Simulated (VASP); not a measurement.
# BN (R3m) in VASP: further runs, part 2 of 2

VASP 6.6.1.

## 4. Relaxation of the atoms, PBEsol (strained cell)

File INCAR:

```
PREC = Accurate
ENCUT = 520
EDIFF = 1E-7
ISMEAR = 0
SIGMA = 0.02
LREAL = F
LASPH = T
NELM = 120
ALGO = Normal
ISIF = 2
LWAVE = F
LCHARG = F
GGA = PS
IBRION = 2
NSW = 60
EDIFFG = -0.002
GGA_COMPAT = F
NELMIN = 4
```

File KPOINTS:

```
Automatic mesh
0
Gamma
  9 9 9
```

File POSCAR:

```
BN
1.0
    0.0210958636      1.7966061246      1.7966061246
    1.7966061246      0.0210958636      1.7966061246
    1.7966061246      1.7966061246      0.0210958636
B N
1 1
Direct
    0.0001999443      0.0001999443      0.0001999443
    0.2498000557      0.2498000557      0.2498000557
```

Potentials or basis: VASP PAW PBE potentials, release 64 (B, N).

Run with:

```
$ cat potpaw_PBE.64/B/POTCAR potpaw_PBE.64/N/POTCAR > POTCAR
$ mpirun -np 1 vasp_std > vasp.out
```

OUTCAR:

```text
PREC = Accurate
   ENCUT = 520
   EDIFF = 1E-7
   ISMEAR = 0
   LREAL = F
   LASPH = T
   NELM = 120
   ISIF = 2
   GGA = PS
   IBRION = 2
   NSW = 60
   EDIFFG = -0.002
   NELMIN = 4

 ion  position               nearest neighbor table
   1  0.000  0.000  0.000-   2 1.54   2 1.54   2 1.54   2 1.56
   2  0.250  0.250  0.250-   1 1.54   1 1.54   1 1.54   1 1.56

  LATTYP: Found a trigonal (rhomboedric) cell.
 ALAT       =     2.5408723245
 COS(alpha) =     0.5117067877

  Lattice vectors:

 A1 = (   0.0210958636,   1.7966061246,   1.7966061246)
 A2 = (   1.7966061246,   0.0210958636,   1.7966061246)
 A3 = (   1.7966061246,   1.7966061246,   0.0210958636)

Analysis of symmetry for initial positions (statically):
=====================================================================
 Subroutine PRICEL returns:
 Original cell was already a primitive cell.

 Routine SETGRP: Setting up the symmetry group for a
 trigonal (rhombohedral) supercell.

 Subroutine GETGRP returns: Found  6 space group operations
 (whereof  6 operations were pure point group operations)
 out of a pool of 12 trial point group operations.

The static configuration has the point symmetry C_3v.

Analysis of symmetry for dynamics (positions and initial velocities):
=====================================================================
 Subroutine PRICEL returns:
 Original cell was already a primitive cell.

 Routine SETGRP: Setting up the symmetry group for a
 trigonal (rhombohedral) supercell.

 Subroutine GETGRP returns: Found  6 space group operations
 (whereof  6 operations were pure point group operations)
 out of a pool of 12 trial point group operations.

The dynamic configuration has the point symmetry C_3v.

 Subroutine INISYM returns: Found  6 space group operations
[... 122 lines left out ...]
   GGA     = PS    functional components
   LHFCALC =     F    Hartree Fock is set to
   AEXX    =    0.0000 exact exchange contribution
   IVDW    =     0    specifies the selected vdW correction
   LEPSILON=     F    determine dielectric tensor
   LRPA    =     F    only Hartree local field effects (RPA)
 conjugate gradient relaxation of ions
 non-spin polarized calculation
 Gauss-broadening in eV      SIGMA  =   0.02
  energy-cutoff  :      520.00
  volume of cell :       11.39
 maximum number of plane-waves:       325
   NGX =  9   NGY =  9   NGZ =  9

--------------------------------------- Ionic step        1  -------------------------------------------

 number of electron       7.9999998 magnetization

 Free energy of the ion-electron system (eV)
  ---------------------------------------------------
  ext. energy  EPLUGINS =         0.00000000
  ---------------------------------------------------
  free energy    TOTEN  =       -18.32623010 eV

  energy without entropy =      -18.32623010  energy(sigma->0) =      -18.32623010

------------------------ aborting loop because EDIFF is reached ----------------------------------------

  FORCE on cell =-STRESS in cart. coord.  units (eV):
  Direction    XX          YY          ZZ          XY          YZ          ZX
  --------------------------------------------------------------------------------------
  -------------------------------------------------------------------------------------
  Total        0.8743396      0.8743396      0.8743396     -0.4094224     -0.4094224     -0.4094224
  in kB      122.9473469    122.9473469    122.9473469    -57.5719164    -57.5719164    -57.5719164
  external PRESSURE =     122.9473469 kB  Pullay stress =       0.0000000 kB
[... 59 lines left out ...]
--------------------------------------- Ionic step        3  -------------------------------------------

 number of electron       7.9999998 magnetization

 Free energy of the ion-electron system (eV)
  ---------------------------------------------------
  ext. energy  EPLUGINS =         0.00000000
  ---------------------------------------------------
  free energy    TOTEN  =       -18.32623056 eV

  energy without entropy =      -18.32623056  energy(sigma->0) =      -18.32623056

 E-fermi :   8.0036     XC(G=0): -13.1923

 val. band max:        7.8543883603   @ k =   0.0000   0.0000   0.0000
 cond. band min:      12.2806651307   @ k =   0.4444   0.4444   0.0000
 fundamental gap:      4.4262767705
 Fermi energy:         8.0035695476

 k-point     1 :       0.0000    0.0000    0.0000
  band No.  band energies     occupation
      1     -12.8573      2.00000
      2       7.7257      2.00000
      3       7.8544      2.00000
      4       7.8544      2.00000
      5      16.3648      0.00000
      6      16.8964      0.00000
      7      16.8964      0.00000
      8      18.7436      0.00000
[... 243 lines left out ...]
 k-point    24 :       0.4444    0.4444    0.0000
  band No.  band energies     occupation
      1      -7.3942      2.00000
      2      -0.9085      2.00000
      3       2.6784      2.00000
      4       2.9153      2.00000
      5      12.2807      0.00000
      6      17.2260      0.00000
      7      25.8720      0.00000
      8      25.9132      0.00000

 [... further k-points ...]
[... 5 lines left out ...]
  --------------------------------------------------------------------------------------
  -------------------------------------------------------------------------------------
  Total        0.8739629      0.8739629      0.8739629     -0.4090888     -0.4090888     -0.4090888
  in kB      122.8943822    122.8943822    122.8943822    -57.5250012    -57.5250012    -57.5250012
  external PRESSURE =     122.8943822 kB  Pullay stress =       0.0000000 kB
[... 17 lines left out ...]
  FREE ENERGIE OF THE ION-ELECTRON SYSTEM (eV)
  ---------------------------------------------------
  free  energy   TOTEN  =       -18.3262305602 eV

  energy  without entropy=      -18.3262305602  energy(sigma->0) =      -18.32623056

 reached required accuracy - stopping structural energy minimisation
```

CONTCAR:

```text
BN
   1.00000000000000
     0.0210958636000000    1.7966061246000000    1.7966061246000000
     1.7966061246000000    0.0210958636000000    1.7966061246000000
     1.7966061246000000    1.7966061246000000    0.0210958636000000
  B               N
     1     1
Direct
     0.0002152376742630    0.0002152376742630    0.0002152376742630
     0.2497847623257370    0.2497847623257370    0.2497847623257370

  0.00000000E+00  0.00000000E+00  0.00000000E+00
  0.00000000E+00  0.00000000E+00  0.00000000E+00
```

Wall time 15 s (1 thread of AMD EPYC 7R43 (Zen 3), shared host); peak memory 0.08 GiB.

Results:

```
Free energy               : -18.3262 eV
Energy gained by relaxing : 0.0 meV/atom
Ionic steps               : 3
Pressure after relaxing   : 12.3 GPa
Band gap on the k mesh    : 4.43 eV (least direct gap 8.51 eV)
```

Final structure:
```cif
data_structure
_symmetry_space_group_name_H-M 'P 1'
_symmetry_Int_Tables_number 1
_cell_length_a 2.5409
_cell_length_b 2.5409
_cell_length_c 2.5409
_cell_angle_alpha 59.222
_cell_angle_beta 59.222
_cell_angle_gamma 59.222
_cell_volume 11.39
loop_
_atom_site_label
_atom_site_type_symbol
_atom_site_fract_x
_atom_site_fract_y
_atom_site_fract_z
_atom_site_occupancy
B1 B 0.00022 0.00022 0.00022 1
N1 N 0.24978 0.24978 0.24978 1
```

Levels at points of the mesh, in eV from the valence-band top:
```csv
k point,band 1,band 2,band 3,band 4,band 5,band 6,band 7,band 8
"(0.00, 0.00, 0.00)",-20.71,-0.13,0.00,0.00,8.51,9.04,9.04,10.89
```

Caveat: the cell differs from its parent crystal (strained cell); the PAW data sets were made with another functional, which shifts forces and pressure a little.

## 5. The runs side by side

```tsv
cell	gap on the mesh (eV)	pressure (GPa)
atoms relaxed from a = 2.501 Å, angles 60.3°, 2 atoms, atomic positions A	4.47	22.9
atoms relaxed from a = 2.542 Å, angles 59.2°, 2 atoms, atomic positions B	4.42	12.1
atoms relaxed from a = 2.541 Å, angles 59.2°, 2 atoms, atomic positions A	4.43	12.3
```

Alike in all rows: task relaxation of the atoms; level PBEsol; potentials or basis VASP PAW PBE potentials, release 64 (B, N); no spin polarisation; k mesh 9 × 9 × 9; cutoff (eV) 520; smearing gaussian 0.02 eV.

Caveats: the PAW data sets were made with another functional, which shifts forces and pressure a little.

Total energies depend on the potentials used, so only differences within one code and one set of settings carry meaning.
